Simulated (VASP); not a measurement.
# Nb (Pm-3m) in VASP: single point with PBE

Aim: the single point of Nb with PBE.

Everything below comes from runs of VASP 6.6.1. Logs are shortened: lines on timing, memory, paths and dates and some standing lists are left out, and cuts for length are marked.

### 1 The cell of the first run

Symmetry: Pm-3m, No. 221, cubic system. Conventional cell: a = 2.722 Å, b = 2.722 Å, c = 2.722 Å, α = 90.00°, β = 90.00°, γ = 90.00°. Nb (site symmetry m-3m) has 6 Nb at 2.72 Å within 3.6 Å.

This isn't the form of Nb at room conditions, which is bcc.

### 2 Single point, PBE

INCAR

```
PREC = Accurate
ENCUT = 500
EDIFF = 1E-6
ISMEAR = -1
SIGMA = 0.1
LREAL = F
LASPH = T
NELM = 120
ALGO = Normal
ISIF = 2
LWAVE = F
LCHARG = F
GGA = PE
NBANDS = 12
GGA_COMPAT = F
```

KPOINTS

```
Automatic mesh
0
Gamma
  16 16 16
```

POSCAR

```
Nb
1.0
    2.7219351117      0.0000000000      0.0000000000
    0.0000000000      2.7219351117      0.0000000000
    0.0000000000      0.0000000000      2.7219351117
Nb
1
Direct
    0.0000000000      0.0000000000      0.0000000000
```

Potentials or basis: VASP PAW PBE potentials, release 64 (Nb_sv).

Command:

```console
> cat potpaw_PBE.64/Nb_sv/POTCAR > POTCAR
> mpirun -np 1 vasp_std > vasp.out
```

OUTCAR:

```text
PREC = Accurate
   ENCUT = 500
   EDIFF = 1E-6
   ISMEAR = -1
   LREAL = F
   LASPH = T
   NELM = 120
   ISIF = 2
   GGA = PE

 ion  position               nearest neighbor table
   1  0.000  0.000  0.000-

  LATTYP: Found a simple cubic cell.
 ALAT       =     2.7219351117

  Lattice vectors:

 A1 = (   2.7219351117,   0.0000000000,   0.0000000000)
 A2 = (   0.0000000000,   2.7219351117,   0.0000000000)
 A3 = (   0.0000000000,   0.0000000000,   2.7219351117)

Analysis of symmetry for initial positions (statically):
=====================================================================
 Subroutine PRICEL returns:
 Original cell was already a primitive cell.

 Routine SETGRP: Setting up the symmetry group for a
 simple cubic supercell.

 Subroutine GETGRP returns: Found 48 space group operations
 (whereof 48 operations were pure point group operations)
 out of a pool of 48 trial point group operations.

The static configuration has the point symmetry O_h .

Analysis of symmetry for dynamics (positions and initial velocities):
=====================================================================
 Subroutine PRICEL returns:
 Original cell was already a primitive cell.

 Routine SETGRP: Setting up the symmetry group for a
 simple cubic supercell.

 Subroutine GETGRP returns: Found 48 space group operations
 (whereof 48 operations were pure point group operations)
 out of a pool of 48 trial point group operations.

The dynamic configuration has the point symmetry O_h .

 Subroutine INISYM returns: Found 48 space group operations
 (whereof 48 operations are pure point group operations),
 and found     1 'primitive' translations

----------------------------------------------------------------------------------------

                                     Primitive cell

  volume of cell :      20.1666

  direct lattice vectors                    reciprocal lattice vectors
     2.721935112  0.000000000  0.000000000     0.367385687  0.000000000  0.000000000
     0.000000000  2.721935112  0.000000000     0.000000000  0.367385687  0.000000000
     0.000000000  0.000000000  2.721935112     0.000000000  0.000000000  0.367385687

  length of vectors
     2.721935112  2.721935112  2.721935112     0.367385687  0.367385687  0.367385687

  position of ions in fractional coordinates (direct lattice)
     0.000000000  0.000000000  0.000000000

  ion indices of the primitive-cell ions
   primitive index   ion index
                 1           1

----------------------------------------------------------------------------------------
[... 80 lines left out ...]
   PSTRESS=    0.0 pullay stress
   NELECT =      13.0000    total number of electrons
   NUPDOWN=      -1.0000    fix difference up-down
   EMIN   =  10.00;   EMAX   =-10.00  energy-range for DOS
   EFERMI =   0.00;   METHOD = LEGACY
   ISMEAR =    -1;   SIGMA  =   0.10  broadening in eV -4-tet -1-fermi 0-gaus
   EFERMI_NEDOS =   21; number of points for ismear=-14 and -15
   IALGO  =     38    algorithm
   IMIX   =      4    mixing-type and parameters
     AMIX     =   0.40;   BMIX     =  1.00
     AMIX_MAG =   1.60;   BMIX_MAG =  1.00
  volume/ion in A,a.u.               =      20.17       136.09
  Fermi-wavevector in a.u.,A,eV,Ry     =   1.414202  2.672455 27.211215  1.999968
  Thomas-Fermi vector in A             =   2.535769
   LORBIT       =      0    0 simple, 1 ext, 2 COOP (PROOUT), +10 PAW based schemes
   GGA     = PE    functional components
   LHFCALC =     F    Hartree Fock is set to
   AEXX    =    0.0000 exact exchange contribution
   IVDW    =     0    specifies the selected vdW correction
   LEPSILON=     F    determine dielectric tensor
   LRPA    =     F    only Hartree local field effects (RPA)
 non-spin polarized calculation
  energy-cutoff  :      500.00
  volume of cell :       20.17
 maximum number of plane-waves:       536
 NGX is ok and might be reduce to    20

 number of electron      12.9999998 magnetization

 Free energy of the ion-electron system (eV)
  ---------------------------------------------------
  ext. energy  EPLUGINS =         0.00000000
  ---------------------------------------------------
  free energy    TOTEN  =        -9.25019926 eV

  energy without entropy =       -9.20849845  energy(sigma->0) =       -9.22934886

 E-fermi :   9.7339     XC(G=0): -11.8066

 val. band max:        9.7190984191   @ k =   0.5000   0.1875   0.1875
 cond. band min:       9.7350061886   @ k =   0.3125   0.1875   0.1875
 fundamental gap:      0.0159077695
 Fermi energy:         9.7338993722

 k-point     1 :       0.0000    0.0000    0.0000
  band No.  band energies     occupation
      1     -44.9054      2.00000
      2     -20.2003      2.00000
      3     -20.2003      2.00000
      4     -20.2003      2.00000
      5       4.1730      2.00000
      6       7.0035      2.00000
      7       7.0035      2.00000
      8      14.8394      0.00000
      9      14.8394      0.00000
     10      14.8394      0.00000
     11      24.3462      0.00000
     12      24.3462      0.00000
[... 331 lines left out ...]
 k-point    24 :       0.5000    0.1250    0.0000
  band No.  band energies     occupation
      1     -44.6955      2.00000
      2     -21.5969      2.00000
      3     -20.2790      2.00000
      4     -20.0499      2.00000
      5       7.6265      2.00000
      6       8.4588      1.99999
      7       8.9561      1.99916
      8      11.7196      0.00000
      9      12.7482      0.00000
     10      14.6356      0.00000
     11      19.3008      0.00000
     12      23.8932      0.00000

 [... further k-points ...]

------------------------ aborting loop because EDIFF is reached ----------------------------------------

  FORCE on cell =-STRESS in cart. coord.  units (eV):
  Direction    XX          YY          ZZ          XY          YZ          ZX
  --------------------------------------------------------------------------------------
  -------------------------------------------------------------------------------------
  Total       -0.0289184     -0.0289184     -0.0289184     -0.0000000      0.0000000     -0.0000000
  in kB       -2.2974797     -2.2974797     -2.2974797     -0.0000000      0.0000000     -0.0000000
  external PRESSURE =      -2.2974797 kB  Pullay stress =       0.0000000 kB

 VOLUME and BASIS-vectors are now :
 -----------------------------------------------------------------------------
  energy-cutoff  :      500.00
  volume of cell :       20.17
      direct lattice vectors                 reciprocal lattice vectors
     2.721935112  0.000000000  0.000000000     0.367385687  0.000000000  0.000000000
     0.000000000  2.721935112  0.000000000     0.000000000  0.367385687  0.000000000
     0.000000000  0.000000000  2.721935112     0.000000000  0.000000000  0.367385687

 POSITION                                       TOTAL-FORCE (eV/Angst)
 -----------------------------------------------------------------------------------
      0.00000      0.00000      0.00000         0.000000      0.000000      0.000000
 -----------------------------------------------------------------------------------
    total drift:                               -0.000000      0.000000      0.000000

  FREE ENERGIE OF THE ION-ELECTRON SYSTEM (eV)
  ---------------------------------------------------
  free  energy   TOTEN  =        -9.2501992580 eV

  energy  without entropy=       -9.2084984544  energy(sigma->0) =       -9.22934886
```

Wall time 18 s (1 thread of Intel Xeon 8481C, shared host); peak memory 0.15 GiB.

What came out:

| Property | Result |
| --- | --- |
| Free energy | -9.2502 eV |
| Pressure | -0.2 GPa |
| Band gap on the k mesh | zero (an odd number of electrons rules out a gap without spin polarisation) |
